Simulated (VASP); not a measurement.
# Mg2ZnS3 in VASP: further runs

The runs below take Mg2ZnS3 through single point, with PBE.

All numbers are computed with VASP 6.6.1; they aren't measurements. Logs are shortened: lines on timing, memory, paths and dates and some standing lists are left out, and cuts for length are marked.

## (1) The cell of the first run

It takes space group P6/mmm (No. 191, hexagonal). Conventional cell: a = 6.406 Å, b = 6.406 Å, c = 3.588 Å, α = 90.00°, β = 90.00°, γ = 120.00°. Mg (site symmetry -6m2) has 6 S at 2.58 Å within 3.4 Å. Zn (site symmetry 6/mmm) has 2 Zn at 3.59 Å and 12 S at 3.67 Å and 6 Mg at 3.70 Å within 4.7 Å. Within 3.4 Å of S (site symmetry mmm) lie 4 Mg at 2.58 Å and 4 S at 3.20 Å.

The cell was generated, and may not be a known phase.

## (2) Single point, PBE

The input, INCAR:

```
SYSTEM = Mg2ZnS3
PREC = Accurate
ENCUT = 600
EDIFF = 1E-6
ISMEAR = 0
SIGMA = 0.15
LREAL = .False.
LASPH = .True.
NELM = 120
ALGO = Normal
ISIF = 2
LWAVE = .False.
LCHARG = .True.
GGA = PE
LELF = .True.
LVHAR = .True.
NBANDS = 26
GGA_COMPAT = .False.
```

The input, KPOINTS:

```
regular mesh
0
Gamma
  3 3 4
  0 0 0
```

The input, POSCAR:

```
Mg2ZnS3
1.0
    6.4063905946      0.0000000000      0.0000000000
   -3.2031952973      5.5480970015      0.0000000000
    0.0000000000      0.0000000000      3.5883659081
Mg Zn S
2 1 3
Direct
    0.3333333333      0.6666666667      0.0000000000
    0.6666666667      0.3333333333      0.0000000000
    0.0000000000      0.0000000000      0.0000000000
    0.5000000000      0.0000000000      0.5000000000
    0.5000000000      0.5000000000      0.5000000000
    0.0000000000      0.5000000000      0.5000000000
```

Potentials or basis: VASP PAW PBE potentials, release 64 (Mg, Zn, S).

Run with:

```console
$ cat potpaw_PBE.64/Mg/POTCAR potpaw_PBE.64/Zn/POTCAR potpaw_PBE.64/S/POTCAR > POTCAR
$ mpirun -np 1 vasp_std > vasp.out
```

OUTCAR:

```text
SYSTEM = Mg2ZnS3
   PREC = Accurate
   ENCUT = 600
   EDIFF = 1E-6
   ISMEAR = 0
   LREAL = .False.
   LASPH = .True.
   NELM = 120
   ISIF = 2
   GGA = PE

 ion  position               nearest neighbor table
   1  0.333  0.667  0.000-   6 2.58   6 2.58   4 2.58   4 2.58   5 2.58   5 2.58
   2  0.667  0.333  0.000-   6 2.58   6 2.58   4 2.58   4 2.58   5 2.58   5 2.58
   3  0.000  0.000  0.000-
   4  0.500  0.000  0.500-   1 2.58   2 2.58   1 2.58   2 2.58
   5  0.500  0.500  0.500-   1 2.58   2 2.58   1 2.58   2 2.58
   6  0.000  0.500  0.500-   1 2.58   2 2.58   1 2.58   2 2.58

  LATTYP: Found a hexagonal cell.
 ALAT       =     6.4063905946
 C/A-ratio  =     0.5601228734

  Lattice vectors:

 A1 = (   6.4063905946,   0.0000000000,   0.0000000000)
 A2 = (  -3.2031952973,   5.5480970015,   0.0000000000)
 A3 = (   0.0000000000,   0.0000000000,   3.5883659081)

Analysis of symmetry for initial positions (statically):
=====================================================================
 Subroutine PRICEL returns:
 Original cell was already a primitive cell.

 Routine SETGRP: Setting up the symmetry group for a
 hexagonal supercell.

 Subroutine GETGRP returns: Found 24 space group operations
 (whereof 24 operations were pure point group operations)
 out of a pool of 24 trial point group operations.

The static configuration has the point symmetry D_6h.

Analysis of symmetry for dynamics (positions and initial velocities):
=====================================================================
 Subroutine PRICEL returns:
 Original cell was already a primitive cell.

 Routine SETGRP: Setting up the symmetry group for a
 hexagonal supercell.

 Subroutine GETGRP returns: Found 24 space group operations
 (whereof 24 operations were pure point group operations)
 out of a pool of 24 trial point group operations.

The dynamic configuration has the point symmetry D_6h.

 Subroutine INISYM returns: Found 24 space group operations
 (whereof 24 operations are pure point group operations),
 and found     1 'primitive' translations

----------------------------------------------------------------------------------------

                                     Primitive cell

  volume of cell :     127.5423

  direct lattice vectors                    reciprocal lattice vectors
     6.406390595  0.000000000  0.000000000     0.156094135  0.090120991  0.000000000
    -3.203195297  5.548097002  0.000000000     0.000000000  0.180241982  0.000000000
     0.000000000  0.000000000  3.588365908     0.000000000  0.000000000  0.278678381

  length of vectors
     6.406390595  6.406390595  3.588365908     0.180241982  0.180241982  0.278678381

  position of ions in fractional coordinates (direct lattice)
     0.333333333  0.666666667  0.000000000
     0.666666667  0.333333333  0.000000000
     0.000000000  0.000000000  0.000000000
     0.500000000  0.000000000  0.500000000
     0.500000000  0.500000000  0.500000000
     0.000000000  0.500000000  0.500000000

  ion indices of the primitive-cell ions
   primitive index   ion index
                 1           1
                 2           2
                 3           3
                 4           4
                 5           5
                 6           6

----------------------------------------------------------------------------------------

 KPOINTS: regular mesh

Automatic generation of k-mesh.
 Grid dimensions read from file:
 generate k-points for:    3    3    4

 Generating k-lattice:

  Cartesian coordinates                     Fractional coordinates (reciprocal lattice)
     0.052031378  0.030040330  0.000000000     0.333333333 -0.000000000  0.000000000
     0.000000000  0.060080661  0.000000000     0.000000000  0.333333333  0.000000000
     0.000000000  0.000000000  0.069669595     0.000000000  0.000000000  0.250000000

  Length of vectors
     0.060080661  0.060080661  0.069669595

  Shift w.r.t. Gamma in fractional coordinates (k-lattice)
     0.000000000  0.000000000  0.000000000

 Subroutine IBZKPT returns following result:
 ===========================================

 Found      9 irreducible k-points:

 Following reciprocal coordinates:
            Coordinates               Weight
  0.000000  0.000000  0.000000      1.000000
  0.333333  0.000000  0.000000      6.000000
  0.333333  0.333333  0.000000      2.000000
  0.000000  0.000000  0.250000      2.000000
  0.333333  0.000000  0.250000     12.000000
  0.333333  0.333333  0.250000      4.000000
  0.000000  0.000000  0.500000      1.000000
  0.333333  0.000000  0.500000      6.000000
  0.333333  0.333333  0.500000      2.000000
   k-points           NKPTS =      9   k-points in BZ     NKDIM =      9   number of bands    NBANDS=     26
   number of dos      NEDOS =    301   number of ions     NIONS =      6
   total plane-waves  NPLWV =  87480
   dimension x,y,z NGX =    54 NGY =   54 NGZ =   30
   dimension x,y,z NGXF=   108 NGYF=  108 NGZF=   60
   ions per type =               2   1   3
   NGX,Y,Z   is equivalent  to a cutoff of  14.01, 14.01, 13.90 a.u.
   NGXF,Y,Z  is equivalent  to a cutoff of  28.03, 28.03, 27.80 a.u.
 SYSTEM =  Mg2ZnS3
   PREC   = accura    normal or accurate (medium, high low for compatibility)
   ISTART =      0    job   : 0-new  1-cont  2-samecut
   ICHARG =      2    charge: 1-file 2-atom 10-const
   ISPIN  =      1    spin polarized calculation?
   LNONCOLLINEAR =      F non collinear calculations
   LSORBIT =      F    spin-orbit coupling
   LASPH  =      T    aspherical Exc in radial PAW
   ENCUT  =  600.0 eV  44.10 Ry    6.64 a.u.  12.80 12.80  7.17*2*pi/ulx,y,z
   NELM   =    120;   NELMIN=  2; NELMDL= -5     # of ELM steps
   EDIFF  = 0.1E-05   stopping-criterion for ELM
   LREAL  =      F    real-space projection
   EDIFFG = 0.1E-04   stopping-criterion for IOM
   NSW    =      0    number of steps for IOM
   IBRION =     -1    ionic relax: 0-MD 1-quasi-New 2-CG
   NFREE  =      0    steps in history (QN), initial steepest desc. (CG)
   ISIF   =      2    stress and relaxation
   ISYM   =      2    0-nonsym 1-usesym 2-fastsym
   POTIM  = 0.5000    time-step for ionic-motion
   TEBEG  =    0.0;   TEEND  =   0.0 temperature during run
   PSTRESS=    0.0 pullay stress
   NELECT =      34.0000    total number of electrons
   NUPDOWN=      -1.0000    fix difference up-down
   EMIN   =  10.00;   EMAX   =-10.00  energy-range for DOS
   EFERMI =   0.00;   METHOD = LEGACY
   ISMEAR =     0;   SIGMA  =   0.15  broadening in eV -4-tet -1-fermi 0-gaus
   EFERMI_NEDOS =   21; number of points for ismear=-14 and -15
   IALGO  =     38    algorithm
   IMIX   =      4    mixing-type and parameters
     AMIX     =   0.40;   BMIX     =  1.00
     AMIX_MAG =   1.60;   BMIX_MAG =  1.00
  volume/ion in A,a.u.               =      21.26       143.45
  Fermi-wavevector in a.u.,A,eV,Ry     =   1.053618  1.991049 15.103968  1.110110
  Thomas-Fermi vector in A             =   2.188746
   LORBIT       =      0    0 simple, 1 ext, 2 COOP (PROOUT), +10 PAW based schemes
   GGA     = PE    functional components
   LHFCALC =     F    Hartree Fock is set to
   AEXX    =    0.0000 exact exchange contribution
   IVDW    =     0    specifies the selected vdW correction
   LEPSILON=     F    determine dielectric tensor
   LRPA    =     F    only Hartree local field effects (RPA)
 non-spin polarized calculation
 Gauss-broadening in eV      SIGMA  =   0.15
  energy-cutoff  :      600.00
  volume of cell :      127.54
 maximum number of plane-waves:      4284
 NGX is ok and might be reduce to    54
   NGX = 25   NGY = 25   NGZ = 15

 number of electron      33.9999998 magnetization

 Free energy of the ion-electron system (eV)
  ---------------------------------------------------
  ext. energy  EPLUGINS =         0.00000000
  ---------------------------------------------------
  free energy    TOTEN  =       -18.94415875 eV

  energy without entropy =      -18.89220175  energy(sigma->0) =      -18.91818025

 E-fermi :   2.5148     XC(G=0):  -9.1229

 val. band max:        2.4253711543   @ k =   0.0000   0.0000   0.0000
 cond. band min:       2.5200902086   @ k =   0.3333   0.0000   0.0000
 fundamental gap:      0.0947190543
 Fermi energy:         2.5148207470

 k-point     1 :       0.0000    0.0000    0.0000
  band No.  band energies     occupation
      1     -10.7338      2.00000
      2      -9.1766      2.00000
      3      -9.1766      2.00000
      4      -3.4032      2.00000
      5      -3.1140      2.00000
      6      -3.0556      2.00000
[... 18 lines left out ...]
     25       8.9610      0.00000
     26       9.7311      0.00000

 k-point     2 :       0.3333    0.0000    0.0000
  band No.  band energies     occupation
      1     -10.4744      2.00000
      2      -9.6141      2.00000
      3      -9.1914      2.00000
      4      -3.1134      2.00000
      5      -3.0796      2.00000
      6      -3.0750      2.00000
[... 18 lines left out ...]
     25       9.6637      0.00000
     26      10.5982      0.00000

 k-point     3 :       0.3333    0.3333    0.0000
  band No.  band energies     occupation
      1     -10.0783      2.00000
      2     -10.0783      2.00000
      3      -9.2141      2.00000
      4      -3.1131      2.00000
      5      -3.0813      2.00000
      6      -3.0813      2.00000
[... 18 lines left out ...]
     25      10.4631      0.00000
     26      10.7613      0.00000

 k-point     4 :       0.0000    0.0000    0.2500
  band No.  band energies     occupation
      1     -10.4374      2.00000
      2      -8.9538      2.00000
      3      -8.9538      2.00000
      4      -3.0614      2.00000
      5      -3.0614      2.00000
      6      -3.0605      2.00000
[... 18 lines left out ...]
     25       9.3198      0.00000
     26       9.4587      0.00000

 k-point     5 :       0.3333    0.0000    0.2500
  band No.  band energies     occupation
      1     -10.1886      2.00000
      2      -9.3655      2.00000
      3      -8.9678      2.00000
      4      -3.0727      2.00000
      5      -3.0687      2.00000
      6      -3.0539      2.00000
[... 18 lines left out ...]
     25       9.4747      0.00000
     26      10.0881      0.00000

 k-point     6 :       0.3333    0.3333    0.2500
  band No.  band energies     occupation
      1      -9.8092      2.00000
      2      -9.8092      2.00000
      3      -8.9869      2.00000
      4      -3.0738      2.00000
      5      -3.0738      2.00000
      6      -3.0490      2.00000
[... 18 lines left out ...]
     25       9.9432      0.00000
     26      10.1935      0.00000

 k-point     7 :       0.0000    0.0000    0.5000
  band No.  band energies     occupation
      1     -10.0845      2.00000
      2      -8.6999      2.00000
      3      -8.6999      2.00000
      4      -3.2425      2.00000
      5      -3.0953      2.00000
      6      -3.0953      2.00000
[... 18 lines left out ...]
     25      10.8153      0.00000
     26      11.1104      0.00000

 k-point     8 :       0.3333    0.0000    0.5000
  band No.  band energies     occupation
      1      -9.8510      2.00000
      2      -9.0783      2.00000
      3      -8.7130      2.00000
      4      -3.0900      2.00000
      5      -3.0806      2.00000
      6      -3.0681      2.00000
[... 18 lines left out ...]
     25       9.7731      0.00000
     26      10.4952      0.00000

 k-point     9 :       0.3333    0.3333    0.5000
  band No.  band energies     occupation
      1      -9.4947      2.00000
      2      -9.4947      2.00000
      3      -8.7274      2.00000
      4      -3.0712      2.00000
      5      -3.0712      2.00000
      6      -3.0655      2.00000
[... 18 lines left out ...]
     25       9.4842      0.00000
     26      10.5770      0.00000

------------------------ aborting loop because EDIFF is reached ----------------------------------------

  FORCE on cell =-STRESS in cart. coord.  units (eV):
  Direction    XX          YY          ZZ          XY          YZ          ZX
  --------------------------------------------------------------------------------------
  -------------------------------------------------------------------------------------
  Total       -0.1250744     -0.1250744     -0.2188089      0.0000000      0.0000000      0.0000000
  in kB       -1.5711766     -1.5711766     -2.7486629      0.0000000      0.0000000      0.0000000
  external PRESSURE =      -1.9636720 kB  Pullay stress =       0.0000000 kB

 VOLUME and BASIS-vectors are now :
 -----------------------------------------------------------------------------
  energy-cutoff  :      600.00
  volume of cell :      127.54
      direct lattice vectors                 reciprocal lattice vectors
     6.406390595  0.000000000  0.000000000     0.156094135  0.090120991  0.000000000
    -3.203195297  5.548097002  0.000000000     0.000000000  0.180241982  0.000000000
     0.000000000  0.000000000  3.588365908     0.000000000  0.000000000  0.278678381

 POSITION                                       TOTAL-FORCE (eV/Angst)
 -----------------------------------------------------------------------------------
     -0.00000      3.69873      0.00000         0.000000      0.000000      0.000000
      3.20320      1.84937      0.00000         0.000000     -0.000000      0.000000
      0.00000      0.00000      0.00000        -0.000000      0.000000      0.000000
      3.20320      0.00000      1.79418        -0.000000      0.000000      0.000000
      1.60160      2.77405      1.79418        -0.000000      0.000000      0.000000
     -1.60160      2.77405      1.79418        -0.000000      0.000000      0.000000
 -----------------------------------------------------------------------------------
    total drift:                                0.000000     -0.000000      0.000000

  FREE ENERGIE OF THE ION-ELECTRON SYSTEM (eV)
  ---------------------------------------------------
  free  energy   TOTEN  =       -18.9441587537 eV

  energy  without entropy=      -18.8922017469  energy(sigma->0) =      -18.91818025
```

It took 61 s on 1 thread of Intel Xeon 8481C, shared host; peak memory 0.29 GiB.

What came out:

- Free energy: -18.9442 eV
- Pressure: -0.2 GPa
- Band gap on the k mesh: zero (bands 17 and 18 overlap by 0.79 eV)

Levels at points of the mesh, in eV from the Fermi level:
| k point | band 15 | band 16 | band 17 | band 18 | band 19 | band 20 |
| --- | --- | --- | --- | --- | --- | --- |
| (0.00, 0.00, 0.00) | -0.82 | -0.09 | -0.09 | 0.05 | 3.12 | 5.33 |
| (0.00, 0.00, 0.50) | 0.20 | 0.31 | 0.31 | 0.40 | 1.47 | 2.24 |

Caveat: the k points lie up to 0.44 Å⁻¹ apart, too coarse for converged energies and pressures of a metal; semilocal functionals underestimate gaps, and a narrow one can read as zero.

(Continued in part 2 of 2.)

The gap in the log of VASP goes by the Fermi energy; the results here count the filled bands.